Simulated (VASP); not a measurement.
Input of a VASP 6.6.1 run:

Contents of INCAR:

```
GGA = CA ; ISMEAR = 0
SIGMA = 0.03 ; LWAVE = False
LCHARG = False ; ISIF = 0
PREC = Accurate ; LASPH = True
LREAL = False ; ALGO = Normal
EDIFF = 1E-8 ; NELM = 120
GGA_COMPAT = False ; ENCUT = 660
EFERMI = MIDGAP
```

KPOINTS

```
k-points
0
Gamma
  1 1 1
```

Contents of POSCAR:

```
Cu
1.0
    9.0000000000      0.0000000000      0.0000000000
    0.0000000000      9.0000000000      0.0000000000
    0.0000000000      0.0000000000     12.0000000000
Cu
2
Direct
    0.5014444400      0.5023333300      0.4103458300
    0.5014444400      0.5023333300      0.5994875000
```

Potentials or basis: VASP PAW LDA potentials, release 64 (Cu).

The run is started by

```sh
$ cat potpaw_LDA.64/Cu/POTCAR > POTCAR
$ mpirun -np 1 vasp_gam > vasp.out
```

Predict the gap between the frontier levels.

1.56 eV.

Estimate the largest force.

0.940 eV/Å.

Forces in eV/Å, atoms in the order of the input:
```
Cu   0.000  0.000  0.940
Cu   0.000  0.000 -0.940
```

Caveat: the cell differs from its parent crystal (last atom moved by 0.05 Å along z).

Cost: the LDA single point behind this (2 atoms in its input) took 1.8 min on one MPI rank of Intel Xeon Platinum 8175M (Skylake/Cascade Lake). The host was shared with other jobs, which can slow a run.
